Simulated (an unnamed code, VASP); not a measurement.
**Two plane-wave programs on SnSe**

Contents of INCAR:

```
PREC = Accurate ; ENCUT = 500
EDIFF = 1E-6 ; ISMEAR = 0
SIGMA = 0.01 ; LREAL = False
LASPH = True ; NELM = 120
ALGO = Normal ; ISIF = 2
LWAVE = False ; LCHARG = True
GGA = PE ; LELF = True
LVHAR = True ; NBANDS = 17
GGA_COMPAT = False
```

Contents of KPOINTS:

```
regular mesh
0
Gamma
  3 3 3
```

Contents of POSCAR:

```
SnSe
1.0
    0.0000000000      3.0100000000      3.0100000000
    3.0100000000      0.0000000000      3.0100000000
    3.0100000000      3.0100000000      0.0000000000
Sn Se
1 1
Direct
    0.0000000000      0.0000000000      0.0000000000
    0.5000000000      0.5000000000      0.5000000000
```

Input for the unnamed code:

```yaml
crystal:
  lattice:
    bravais: fcc
    a: 6.02
  space_group: 225
  atoms:
    - { symbol: Sn, position: [0.0, 0.0, 0.0] }
    - { symbol: Se, position: [0.5, 0.0, 0.0] }
  reduce_to_primitive: true
kpoints:
  mp_grid:
    grid: [3, 3, 3]
hamiltonian:
  xc: pbe
  pseudopotentials:
    kind: paw
scf:
  convergence:
    dr2_threshold: 1.0e-07
  occupations:
    method: fixed
output:
  forces: true
  stress: true
```

Alike in both runs: task single point; functional PBE; k mesh 3 × 3 × 3; no spin polarisation.

```csv
,VASP,unnamed code
version,VASP 6.6.1,unnamed code
potentials or method,"VASP PAW PBE potentials, release 64 (Sn_d, Se), cutoff 500 eV","plane waves, PAW"
occupations,"gaussian, width 0.01 eV",fixed
valence electrons in the cell,20,30
```

|  | VASP | unnamed code | unnamed code less VASP |
| --- | --- | --- | --- |
| pressure (GPa) | -0.6 | -0.6 | +0.01 |

VASP's potentials hold 20 valence electrons a cell and the unnamed code's 30, so a difference there can come from the potentials and not from the codes. The unnamed code's warnings: stress scf threshold loose.

The k mesh is coarse, so the values compare programs but aren't converged.
